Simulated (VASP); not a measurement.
## SiHC: single point with PBE

SiHC:

```xyz
6
Lattice="3.1287 0.0000 0.0000 -1.5643 2.7095 0.0000 0.0000 0.0000 7.3500" Properties=species:S:1:pos:R:3 pbc="T T T"
Si    0.0000    0.0000    0.3479
Si    0.0000    0.0000    4.0229
H     1.5643    0.9032    6.0304
H     0.0000    1.8063    2.3554
C     1.5643    0.9032    7.1798
C     0.0000    1.8063    3.5048
```

The cell was built from a structure type or drawn by symmetry, and may not be a known phase.

```json
{
 "Program": "VASP 6.6.1",
 "Task": "single point",
 "Functional": "PBE",
 "Potentials or basis": "VASP PAW PBE potentials, release 64 (Si, H, C)",
 "Cutoff": "600 eV",
 "k mesh": "6 × 6 × 4",
 "Occupations": "gaussian, width 0.1 eV",
 "Spin": "no spin polarisation"
}
```

```json
{"Pressure": "0.1 GPa", "Largest force": "0.017 eV/Å", "Band gap on the k mesh": "zero (bands 9 and 10 overlap by 0.95 eV)"}
```

Forces on the atoms (eV/Å):
```
Si   0.000  0.000  0.010
Si   0.000  0.000  0.010
H    0.000  0.000 -0.017
H    0.000  0.000 -0.017
C    0.000  0.000  0.007
C    0.000  0.000  0.007
```

Levels at points of the mesh, in eV from the Fermi level:
```csv
k point,band 7,band 8,band 9,band 10,band 11,band 12
"(0.00, 0.00, 0.00)",-2.09,-2.09,-1.86,2.25,3.77,3.95
"(0.50, 0.00, 0.00)",-3.76,-3.55,-0.83,0.92,2.14,2.39
"(0.00, 0.00, 0.50)",-2.09,-2.09,0.39,0.39,3.80,3.80
"(0.50, 0.00, 0.50)",-3.65,-3.65,-0.54,-0.54,2.76,2.76
```

Run time: 66 s on 1 thread of AMD EPYC 7R13 (shared host), peak memory 0.18 GiB.

Caveat: the k points lie up to 0.39 Å⁻¹ apart, too coarse for converged energies and pressures of a metal.
